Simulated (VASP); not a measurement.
# RhCl4 (I-43m) in VASP: single point with PBE

Aim: the single point of RhCl4 with PBE.

All numbers are computed with VASP 6.6.1; they aren't measurements. Logs are shortened: lines on timing, memory, paths and dates and some standing lists are left out, and cuts for length are marked.

### Step 1. The cell of the first run

Symmetry: I-43m, No. 217, cubic system. The conventional cell has a = 6.948 Å, b = 6.948 Å, c = 6.948 Å, α = 90.00°, β = 90.00°, γ = 90.00°. Within 2.9 Å of Rh (site symmetry -43m) lie 4 Cl at 2.21 Å. Cl (site symmetry 3m) has 1 Rh at 2.21 Å within 2.9 Å.

The cell was generated, and may not be a known phase.

### Step 2. Single point, PBE, collinear spin, ferromagnetic start

INCAR

```
SYSTEM = RhCl4
PREC     = Accurate       ! precision mode
ENCUT    = 500            ! plane-wave cutoff, eV
EDIFF    = 1E-6           ! SCF threshold, eV
ISMEAR   = 0              ! smearing method
SIGMA    = 0.15           ! smearing width, eV
LREAL    = .FALSE.        ! projectors in reciprocal space
LASPH    = .TRUE.         ! aspherical terms in the spheres
NELM     = 200            ! most SCF steps
ALGO     = Normal         ! electronic algorithm
ISIF     = 2              ! what is computed and relaxed
LWAVE    = .FALSE.        ! write WAVECAR
LCHARG   = .FALSE.        ! write CHGCAR
ISPIN    = 2              ! spin polarisation
MAGMOM   = 1 0 0 0 0      ! initial moments
LORBIT   = 11             ! projections on sites
LMAXMIX  = 4              ! l up to which the mixer works
GGA      = PE             ! functional
NBANDS   = 34             ! bands
GGA_COMPAT= .FALSE.
```

KPOINTS

```
regular mesh
0
G
  3 3 3
  0 0 0
```

POSCAR

```
RhCl4
1.0
   -3.4737653745      3.4737653745      3.4737653745
    3.4737653745     -3.4737653745      3.4737653745
    3.4737653745      3.4737653745     -3.4737653745
Rh Cl
1 4
Direct
    0.0000000000      0.0000000000      0.0000000000
    0.0000000000      0.6331147170      0.0000000000
    0.3668852830      0.3668852830      0.3668852830
    0.0000000000      0.0000000000      0.6331147170
    0.6331147170      0.0000000000      0.0000000000
```

Potentials or basis: VASP PAW PBE potentials, release 64 (Rh_pv, Cl).

Run with:

```bash
> cat potpaw_PBE.64/Rh_pv/POTCAR potpaw_PBE.64/Cl/POTCAR > POTCAR
> mpirun -np 1 vasp_std > vasp.out
```

OUTCAR:

```text
SYSTEM = RhCl4
   PREC = Accurate
   ENCUT = 500
   EDIFF = 1E-6
   ISMEAR = 0
   LREAL = .FALSE.
   LASPH = .TRUE.
   NELM = 200
   ISIF = 2
   ISPIN = 2
   LORBIT = 11
   GGA = PE

 ion  position               nearest neighbor table
   1  0.000  0.000  0.000-   2 2.21   3 2.21   4 2.21   5 2.21
   2  0.000  0.633  0.000-   1 2.21
   3  0.367  0.367  0.367-   1 2.21
   4  0.000  0.000  0.633-   1 2.21
   5  0.633  0.000  0.000-   1 2.21

  LATTYP: Found a body centered cubic cell.
 ALAT       =     6.9475307490

  Lattice vectors:

 A1 = (  -3.4737653745,   3.4737653745,   3.4737653745)
 A2 = (   3.4737653745,  -3.4737653745,   3.4737653745)
 A3 = (   3.4737653745,   3.4737653745,  -3.4737653745)

Analysis of symmetry for initial positions (statically):
=====================================================================
 Subroutine PRICEL returns:
 Original cell was already a primitive cell.

 Routine SETGRP: Setting up the symmetry group for a
 body centered cubic supercell.

 Subroutine GETGRP returns: Found 24 space group operations
 (whereof 24 operations were pure point group operations)
 out of a pool of 48 trial point group operations.

The static configuration has the point symmetry T_d .

Analysis of symmetry for dynamics (positions and initial velocities):
=====================================================================
 Subroutine PRICEL returns:
 Original cell was already a primitive cell.

 Routine SETGRP: Setting up the symmetry group for a
 body centered cubic supercell.

 Subroutine GETGRP returns: Found 24 space group operations
 (whereof 24 operations were pure point group operations)
 out of a pool of 48 trial point group operations.

The dynamic configuration has the point symmetry T_d .

Analysis of structural, dynamic, and magnetic symmetry:
=====================================================================
 Subroutine PRICEL returns:
 Original cell was already a primitive cell.

 Routine SETGRP: Setting up the symmetry group for a
 body centered cubic supercell.

 Subroutine GETGRP returns: Found 24 space group operations
 (whereof 24 operations were pure point group operations)
 out of a pool of 48 trial point group operations.

The overall configuration has the point symmetry T_d .

 Subroutine INISYM returns: Found 24 space group operations
 (whereof 24 operations are pure point group operations),
 and found     1 'primitive' translations

----------------------------------------------------------------------------------------

                                     Primitive cell

  volume of cell :     167.6723

  direct lattice vectors                    reciprocal lattice vectors
    -3.473765375  3.473765375  3.473765375     0.000000000  0.143936031  0.143936031
     3.473765375 -3.473765375  3.473765375     0.143936031  0.000000000  0.143936031
     3.473765375  3.473765375 -3.473765375     0.143936031  0.143936031  0.000000000

  length of vectors
     6.016738122  6.016738122  6.016738122     0.203556287  0.203556287  0.203556287

  position of ions in fractional coordinates (direct lattice)
     0.000000000  0.000000000  0.000000000
     0.000000000  0.633114717  0.000000000
     0.366885283  0.366885283  0.366885283
     0.000000000  0.000000000  0.633114717
     0.633114717  0.000000000  0.000000000

  ion indices of the primitive-cell ions
   primitive index   ion index
                 1           1
                 2           2
                 3           3
                 4           4
                 5           5

----------------------------------------------------------------------------------------

 KPOINTS: regular mesh

Automatic generation of k-mesh.
 Grid dimensions read from file:
 generate k-points for:    3    3    3

 Generating k-lattice:

  Cartesian coordinates                     Fractional coordinates (reciprocal lattice)
     0.000000000  0.047978677  0.047978677     0.333333333  0.000000000  0.000000000
     0.047978677  0.000000000  0.047978677     0.000000000  0.333333333  0.000000000
     0.047978677  0.047978677  0.000000000     0.000000000  0.000000000  0.333333333

  Length of vectors
     0.067852096  0.067852096  0.067852096

  Shift w.r.t. Gamma in fractional coordinates (k-lattice)
     0.000000000  0.000000000  0.000000000

 Subroutine IBZKPT returns following result:
 ===========================================

 Found      4 irreducible k-points:

 Following reciprocal coordinates:
            Coordinates               Weight
  0.000000  0.000000  0.000000      1.000000
  0.333333  0.000000  0.000000     12.000000
  0.333333  0.333333  0.000000      8.000000
 -0.333333  0.333333  0.333333      6.000000
   k-points           NKPTS =      4   k-points in BZ     NKDIM =      4   number of bands    NBANDS=     34
   number of dos      NEDOS =    301   number of ions     NIONS =      5
   total plane-waves  NPLWV = 110592
   dimension x,y,z NGX =    48 NGY =   48 NGZ =   48
   dimension x,y,z NGXF=    96 NGYF=   96 NGZF=   96
   ions per type =               1   4
   NGX,Y,Z   is equivalent  to a cutoff of  13.26, 13.26, 13.26 a.u.
   NGXF,Y,Z  is equivalent  to a cutoff of  26.53, 26.53, 26.53 a.u.
 SYSTEM =  RhCl4
   PREC   = accura    normal or accurate (medium, high low for compatibility)
   ISTART =      0    job   : 0-new  1-cont  2-samecut
   ICHARG =      2    charge: 1-file 2-atom 10-const
   ISPIN  =      2    spin polarized calculation?
   LNONCOLLINEAR =      F non collinear calculations
   LSORBIT =      F    spin-orbit coupling
   LASPH  =      T    aspherical Exc in radial PAW
   ENCUT  =  500.0 eV  36.75 Ry    6.06 a.u.  10.97 10.97 10.97*2*pi/ulx,y,z
   NELM   =    200;   NELMIN=  2; NELMDL= -5     # of ELM steps
   EDIFF  = 0.1E-05   stopping-criterion for ELM
   LREAL  =      F    real-space projection
   EDIFFG = 0.1E-04   stopping-criterion for IOM
   NSW    =      0    number of steps for IOM
   IBRION =     -1    ionic relax: 0-MD 1-quasi-New 2-CG
   NFREE  =      0    steps in history (QN), initial steepest desc. (CG)
   ISIF   =      2    stress and relaxation
   ISYM   =      2    0-nonsym 1-usesym 2-fastsym
   POTIM  = 0.5000    time-step for ionic-motion
   TEBEG  =    0.0;   TEEND  =   0.0 temperature during run
   PSTRESS=    0.0 pullay stress
   NELECT =      43.0000    total number of electrons
   NUPDOWN=      -1.0000    fix difference up-down
   EMIN   =  10.00;   EMAX   =-10.00  energy-range for DOS
   EFERMI =   0.00;   METHOD = LEGACY
   ISMEAR =     0;   SIGMA  =   0.15  broadening in eV -4-tet -1-fermi 0-gaus
   EFERMI_NEDOS =   21; number of points for ismear=-14 and -15
   IALGO  =     38    algorithm
   IMIX   =      4    mixing-type and parameters
     AMIX     =   0.40;   BMIX     =  1.00
     AMIX_MAG =   1.60;   BMIX_MAG =  1.00
  volume/ion in A,a.u.               =      33.53       226.30
  Fermi-wavevector in a.u.,A,eV,Ry     =   1.040105  1.965513 14.719032  1.081818
  Thomas-Fermi vector in A             =   2.174666
   LORBIT       =     11    0 simple, 1 ext, 2 COOP (PROOUT), +10 PAW based schemes
   GGA     = PE    functional components
   LHFCALC =     F    Hartree Fock is set to
   AEXX    =    0.0000 exact exchange contribution
   IVDW    =     0    specifies the selected vdW correction
   LEPSILON=     F    determine dielectric tensor
   LRPA    =     F    only Hartree local field effects (RPA)
 spin polarized calculation
 Gauss-broadening in eV      SIGMA  =   0.15
  energy-cutoff  :      500.00
  volume of cell :      167.67
 maximum number of plane-waves:      4297
 NGX is ok and might be reduce to    48
   NGX = 21   NGY = 21   NGZ = 21

 number of electron      42.9999993 magnetization       0.9918602

 Free energy of the ion-electron system (eV)
  ---------------------------------------------------
  ext. energy  EPLUGINS =         0.00000000
  ---------------------------------------------------
  free energy    TOTEN  =       -15.28128800 eV

  energy without entropy =      -15.18720039  energy(sigma->0) =      -15.23424420

 E-fermi :  -0.2826     XC(G=0):  -7.2202

 val. band max:       -0.3306022663   @ k =   0.3333   0.0000   0.0000
 cond. band min:      -0.2563923291   @ k =   0.0000   0.0000   0.0000
 fundamental gap:      0.0742099371
 Fermi energy:        -0.2825876468

 spin component 1

 k-point     1 :       0.0000    0.0000    0.0000
  band No.  band energies     occupation
      1     -47.9699      1.00000
      2     -47.9699      1.00000
      3     -47.9699      1.00000
      4     -15.5407      1.00000
      5     -15.0419      1.00000
      6     -15.0419      1.00000
[... 25 lines left out ...]
     32      10.4043      0.00000
     33      10.4043      0.00000

 k-point     2 :       0.3333    0.0000    0.0000
  band No.  band energies     occupation
      1     -47.9699      1.00000
      2     -47.9699      1.00000
      3     -47.9699      1.00000
      4     -15.4257      1.00000
      5     -15.1148      1.00000
      6     -15.0715      1.00000
[... 25 lines left out ...]
     32       9.7917      0.00000
     33      10.0036      0.00000

 k-point     3 :       0.3333    0.3333    0.0000
  band No.  band energies     occupation
      1     -47.9699      1.00000
      2     -47.9699      1.00000
      3     -47.9699      1.00000
      4     -15.3380      1.00000
      5     -15.1318      1.00000
      6     -15.1318      1.00000
[... 25 lines left out ...]
     32       9.7433      0.00000
     33       9.7493      0.00000

 k-point     4 :      -0.3333    0.3333    0.3333
  band No.  band energies     occupation
      1     -47.9699      1.00000
      2     -47.9699      1.00000
      3     -47.9699      1.00000
      4     -15.3182      1.00000
      5     -15.1275      1.00000
      6     -15.1275      1.00000
[... 25 lines left out ...]
     32       9.3909      0.00000
     33       9.3909      0.00000
 Fermi energy:        -0.2825876468

 spin component 2

 k-point     1 :       0.0000    0.0000    0.0000
  band No.  band energies     occupation
      1     -47.5273      1.00000
      2     -47.5273      1.00000
      3     -47.5273      1.00000
      4     -15.4374      1.00000
      5     -14.9321      1.00000
      6     -14.9321      1.00000
[... 25 lines left out ...]
     32      10.4469      0.00000
     33      10.4469      0.00000

 k-point     2 :       0.3333    0.0000    0.0000
  band No.  band energies     occupation
      1     -47.5273      1.00000
      2     -47.5273      1.00000
      3     -47.5273      1.00000
      4     -15.3219      1.00000
      5     -15.0059      1.00000
      6     -14.9624      1.00000
[... 25 lines left out ...]
     32       9.8581      0.00000
     33      10.0495      0.00000

 k-point     3 :       0.3333    0.3333    0.0000
  band No.  band energies     occupation
      1     -47.5273      1.00000
      2     -47.5273      1.00000
      3     -47.5273      1.00000
      4     -15.2342      1.00000
      5     -15.0229      1.00000
      6     -15.0229      1.00000
[... 25 lines left out ...]
     32       9.7938      0.00000
     33       9.8686      0.00000

 k-point     4 :      -0.3333    0.3333    0.3333
  band No.  band energies     occupation
      1     -47.5273      1.00000
      2     -47.5273      1.00000
      3     -47.5273      1.00000
      4     -15.2137      1.00000
      5     -15.0185      1.00000
      6     -15.0185      1.00000
[... 25 lines left out ...]
     32       9.4653      0.00000
     33       9.4653      0.00000
 [bands above 33 left out]

------------------------ aborting loop because EDIFF is reached ----------------------------------------

  FORCE on cell =-STRESS in cart. coord.  units (eV):
  Direction    XX          YY          ZZ          XY          YZ          ZX
  --------------------------------------------------------------------------------------
  -------------------------------------------------------------------------------------
  Total        0.5222613      0.5222613      0.5222613      0.0000000      0.0000000      0.0000000
  in kB        4.9904189      4.9904189      4.9904189      0.0000000      0.0000000      0.0000000
  external PRESSURE =       4.9904189 kB  Pullay stress =       0.0000000 kB

 VOLUME and BASIS-vectors are now :
 -----------------------------------------------------------------------------
  energy-cutoff  :      500.00
  volume of cell :      167.67
      direct lattice vectors                 reciprocal lattice vectors
    -3.473765375  3.473765375  3.473765375     0.000000000  0.143936031  0.143936031
     3.473765375 -3.473765375  3.473765375     0.143936031  0.000000000  0.143936031
     3.473765375  3.473765375 -3.473765375     0.143936031  0.143936031  0.000000000

 POSITION                                       TOTAL-FORCE (eV/Angst)
 -----------------------------------------------------------------------------------
      0.00000      0.00000      0.00000         0.000000     -0.000000      0.000000
      2.19929     -2.19929      2.19929         0.017646     -0.017646      0.017646
      1.27447      1.27447      1.27447        -0.017646     -0.017646     -0.017646
      2.19929      2.19929     -2.19929         0.017646      0.017646     -0.017646
     -2.19929      2.19929      2.19929        -0.017646      0.017646      0.017646
 -----------------------------------------------------------------------------------
    total drift:                                0.000002      0.000002      0.000003

  FREE ENERGIE OF THE ION-ELECTRON SYSTEM (eV)
  ---------------------------------------------------
  free  energy   TOTEN  =       -15.2812880048 eV

  energy  without entropy=      -15.1872003872  energy(sigma->0) =      -15.23424420

 total charge

# of ion       s       p       d       tot
------------------------------------------
    1        0.375   6.286   7.007  13.668
    2        1.612   3.427   0.000   5.040
    3        1.612   3.427   0.000   5.040
    4        1.612   3.427   0.000   5.040
    5        1.612   3.427   0.000   5.040
--------------------------------------------------
tot          6.825  19.995   7.007  33.827

 magnetization (x)

# of ion       s       p       d       tot
------------------------------------------
    1        0.001   0.021   0.495   0.517
    2        0.002   0.074   0.000   0.076
    3        0.002   0.074   0.000   0.076
    4        0.002   0.074   0.000   0.076
    5        0.002   0.074   0.000   0.076
--------------------------------------------------
tot          0.011   0.317   0.495   0.823
```

Wall time 81 s (1 thread of Intel Xeon 8481C, shared host); peak memory 0.39 GiB.

Results:

- Free energy: -15.2813 eV
- Pressure: 0.5 GPa
- Largest force: 0.031 eV/Å
- Band gap on the k mesh: zero (filled and empty bands overlap)
- Net moment: 0.99 μB per cell
- Site moments: Rh +0.52; Cl +0.08 μB
- Valence electrons inside the program's atomic spheres: Rh 13.67; Cl 5.04

Forces in eV/Å, atoms in the order of the input:
```
Rh   0.000  0.000  0.000
Cl   0.018 -0.018  0.018
Cl  -0.018 -0.018 -0.018
Cl   0.018  0.018 -0.018
Cl  -0.018  0.018  0.018
```

Levels at points of the mesh, in eV from the Fermi level:
Spin up:
```
           k point  band 17  band 18  band 19  band 20  band 21  band 22  band 23  band 24  band 25  band 26
(0.00, 0.00, 0.00)    -2.61    -2.61    -2.61    -0.44    -0.44     0.03     0.03     0.03     4.70     7.75
```
Spin down:
```
           k point  band 18  band 19  band 20  band 21  band 22  band 23  band 24  band 25
(0.00, 0.00, 0.00)    -2.53    -2.53    -0.29    -0.29     0.35     0.35     0.35     4.79
```

Caveat: the k points lie up to 0.43 Å⁻¹ apart.

The gap in the log of VASP goes by the Fermi energy; the results here count the filled bands.